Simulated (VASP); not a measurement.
Input of a VASP 6.6.1 run:

The input INCAR:

```
SYSTEM = RaSe
PREC = Accurate
ENCUT = 500
EDIFF = 1E-6
ISMEAR = 0
SIGMA = 0.02
LREAL = .False.
LASPH = .True.
NELM = 120
ALGO = Normal
ISIF = 2
LWAVE = .False.
LCHARG = .True.
GGA = PE
LELF = .True.
LVHAR = .True.
NBANDS = 15
GGA_COMPAT = .False.
```

The input KPOINTS:

```
regular mesh
0
Gamma
  8 8 8
  0 0 0
```

File POSCAR:

```
RaSe
1.0
    0.0000000000      3.4289194940      3.4289194940
    3.4289194940      0.0000000000      3.4289194940
    3.4289194940      3.4289194940      0.0000000000
Ra Se
1 1
Direct
    0.5000000000      0.5000000000      0.5000000000
    0.0000000000      0.0000000000      0.0000000000
```

Potentials or basis: VASP PAW PBE potentials, release 64 (Ra_sv, Se).

Launch:

```bash
$ cat potpaw_PBE.64/Ra_sv/POTCAR potpaw_PBE.64/Se/POTCAR > POTCAR
$ mpirun -np 1 vasp_std > vasp.out
```

(1) Estimate the band gap on the k mesh.

(2) Estimate the pressure.

Results:

(1) 2.25 eV (least direct gap 2.33 eV).

(2) 0.0 GPa.

Caveat: spin-orbit coupling is left out, which moves the levels of the heavy elements.

Run time: the PBE single point behind this (2 atoms in its input) took 23 s of wall time on one MPI rank of Intel Xeon Platinum 8559C (Emerald Rapids). The host was shared with other jobs, which can slow a run.
